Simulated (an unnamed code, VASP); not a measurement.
## InSb in VASP and in the unnamed code

Contents of INCAR:

```
SYSTEM = InSb
ALGO = Normal
EDIFF = 1E-6
ENCUT = 500
GGA = PE
GGA_COMPAT = .False.
ISIF = 2
ISMEAR = 0
LASPH = .True.
LCHARG = .False.
LREAL = .False.
LWAVE = .False.
NBANDS = 26
NELM = 120
PREC = Accurate
SIGMA = 0.4
```

The input KPOINTS:

```
k-points
0
Gamma
  4 4 7
  0 0 0
```

Contents of POSCAR:

```
InSb
1.0
    5.9204200000      0.0000000000      0.0000000000
    0.0000000000      5.9380040000      0.0000000000
    0.0000000000      0.0000000000      3.2224990000
In Sb
2 2
Direct
    0.0000000000      0.0000000000      0.0088050000
    0.5000000000      0.5000000000      0.9911950000
    0.0000000000      0.5000000000      0.2769970000
    0.5000000000      0.0000000000      0.7230030000
```

Input for the unnamed code:

```yaml
crystal:
  lattice:
    - [5.92042, 0.0, 0.0]
    - [0.0, 5.938004, 0.0]
    - [0.0, 0.0, 3.222499]
  atoms:
    - { symbol: In, position: [0.0, 0.0, 0.008805] }
    - { symbol: In, position: [0.5, 0.5, 0.991195] }
    - { symbol: Sb, position: [0.0, 0.5, 0.276997] }
    - { symbol: Sb, position: [0.5, 0.0, 0.723003] }
basis:
  ecutwfc: 420
kpoints:
  mp_grid: { grid: [4, 4, 7] }
hamiltonian:
  xc: pbe
scf:
  occupations: { method: gaussian, width: 0.4 }
output:
  forces: true
  stress: true
  eigenvalues: true
```

Alike in both runs: task single point; functional PBE; k mesh 4 × 4 × 7; occupations gaussian, width 0.4 eV; no spin polarisation.

|  | VASP | unnamed code |
| --- | --- | --- |
| version | VASP 6.6.1 | unnamed code |
| potentials or method | VASP PAW PBE potentials, release 64 (In_d, Sb) | scalar-relativistic, plane waves, PAW |
| plane-wave cutoff (eV) | 500 | 420 |
| valence electrons in the cell | 36 | 56 |

|  | VASP | unnamed code | unnamed code less VASP |
| --- | --- | --- | --- |
| gap on the k mesh at the Fermi level (eV) | none | none | - |
| pressure (GPa) | 0.1 | 0.1 | +0.02 |
| traceless stress, the component that is largest in VASP (GPa) | 0.28 | 0.29 | +0.008 |
| rms of the force components (eV/Å) | 0.008 | 0.008 | +0.0001 |

Atom by atom the forces differ by 0.000 eV/Å (rms over components). A gap of «none» marks a metal or a gap that the smearing closes. VASP's potentials hold 36 valence electrons a cell and the unnamed code's 56, so a difference there can come from the potentials and not from the codes.

Spin-orbit coupling is off throughout.

Cost of the runs:

- unnamed code: 11 s of wall time on 1 thread of an Intel Xeon at 2.7 GHz, started by `dft run input.yaml --threads 1 --pin off --max-ram 2560MiB --backend cpu --events-out ev --progress --plain --runs-dir out`.

Each time is that of a single run on a shared host, so it is rough. A time includes anything else that the run computed. The unnamed code was a development build. These times show the scale of the cost.
